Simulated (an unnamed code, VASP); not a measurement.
## Two plane-wave programs on TiC

```xyz
4
Lattice="1.3241 -2.7110 0.0000 1.3241 2.7110 0.0000 0.0000 0.0000 7.1695" Properties=species:S:1:pos:R:3 pbc="T T T"
Ti    0.0000    0.0000    2.1887
Ti    0.0000    0.0000    4.9808
C     0.6541    0.0000    0.0000
C     1.9941    0.0000    0.0000
```

Alike in both runs: task relaxation of cell and atoms; functional PBE; k mesh 20 × 20 × 8; occupations gaussian, width 0.1 eV; no spin polarisation.

```csv
,VASP,unnamed code
version,VASP 6.6.1,unnamed code
potentials or method,"VASP PAW PBE potentials, release 64 (Ti_sv, C)","scalar-relativistic, plane waves, PAW"
plane-wave cutoff (eV),600,420
valence electrons in the cell,32,32
```

|  | VASP | unnamed code | unnamed code less VASP |
| --- | --- | --- | --- |
| gap on the k mesh at the Fermi level, each at its own relaxed structure (eV) | none | none | - |
| relaxed volume (Å³/atom) | 12.90 | 12.92 | +0.024 |
| relaxed length of the cell vector where the two differ most in proportion (Å) | 3.029 | 3.031 | +0.0028 |

A gap of «none» marks a metal or a gap that the smearing closes.

How long it took:

- unnamed code: 158 s of wall time on 1 thread of an Intel Xeon 6975P-C (Granite Rapids), started by `dft run input.yaml --threads 1 --pin off --max-ram 2560MiB --backend cpu --events-out ev --progress --plain --runs-dir out`.

Each run was timed once on a host shared with other jobs, which can slow it. The unnamed code's time covers its whole relaxation, of 8 steps. The unnamed code was a development build. These times show the scale of the cost.
